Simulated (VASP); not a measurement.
Input of a VASP 6.6.1 run:

INCAR

```
SYSTEM = CuSi32
PREC = Accurate
ENCUT = 520
EDIFF = 1E-7
ISMEAR = -1
SIGMA = 0.01
LREAL = Auto
LASPH = .TRUE.
NELM = 120
ALGO = Normal
ISIF = 2
LWAVE = .FALSE.
LCHARG = .FALSE.
GGA = PE
IBRION = 2
NSW = 90
EDIFFG = -0.02
NELECT = 138.0
GGA_COMPAT = .FALSE.
NELMIN = 4
```

File KPOINTS:

```
regular mesh
0
G
  1 1 1
  0 0 0
```

Contents of POSCAR:

```
CuSi32
1.0
   -5.4697269700      5.4697269700      5.4697269700
    5.4697269700     -5.4697269700      5.4697269700
    5.4697269700      5.4697269700     -5.4697269700
Si Cu
32 1
Direct
    0.0000000000      0.0000000000      0.2500000000
    0.0000000000      0.2500000000      0.0000000000
    0.0000000000      0.5000000000      0.7500000000
    0.0000000000      0.7500000000      0.5000000000
    0.2500000000      0.0000000000      0.0000000000
    0.2500000000      0.2500000000      0.7500000000
    0.2500000000      0.5000000000      0.5000000000
    0.2500000000      0.7500000000      0.2500000000
    0.5000000000      0.0000000000      0.7500000000
    0.5000000000      0.2500000000      0.5000000000
    0.5000000000      0.5000000000      0.2500000000
    0.5000000000      0.7500000000      0.0000000000
    0.7500000000      0.0000000000      0.5000000000
    0.7500000000      0.2500000000      0.2500000000
    0.7500000000      0.5000000000      0.0000000000
    0.7500000000      0.7500000000      0.7500000000
    0.0000000000      0.0000000000      0.5000000000
    0.0000000000      0.2500000000      0.2500000000
    0.0000000000      0.5000000000      0.0000000000
    0.0000000000      0.7500000000      0.7500000000
    0.2500000000      0.0000000000      0.2500000000
    0.2500000000      0.2500000000      0.0000000000
    0.2500000000      0.5000000000      0.7500000000
    0.2500000000      0.7500000000      0.5000000000
    0.5000000000      0.0000000000      0.0000000000
    0.5000000000      0.2500000000      0.7500000000
    0.5000000000      0.5000000000      0.5000000000
    0.5000000000      0.7500000000      0.2500000000
    0.7500000000      0.0000000000      0.7500000000
    0.7500000000      0.2500000000      0.5000000000
    0.7500000000      0.5000000000      0.2500000000
    0.7500000000      0.7500000000      0.0000000000
    0.5000000000      0.0000000000      0.5000000000
```

Potentials or basis: VASP PAW PBE potentials, release 64 (Si, Cu).

Command:

```sh
$ cat potpaw_PBE.64/Si/POTCAR potpaw_PBE.64/Cu/POTCAR > POTCAR
$ mpirun -np 1 vasp_gam > vasp.out
```

(1) Predict the energy gained by relaxing.

## Answers

(1) 3.5 meV/atom.

Caveat: the k points lie up to 0.81 Å⁻¹ apart, too coarse for converged energies, forces and pressures; the cell carries a net charge on a neutralising background, which shifts energy and pressure.

The PBE relaxation behind this (33 atoms in its input) took 20 min on one MPI rank of virtual AMD Turin. The host was shared with other jobs, which can slow a run.
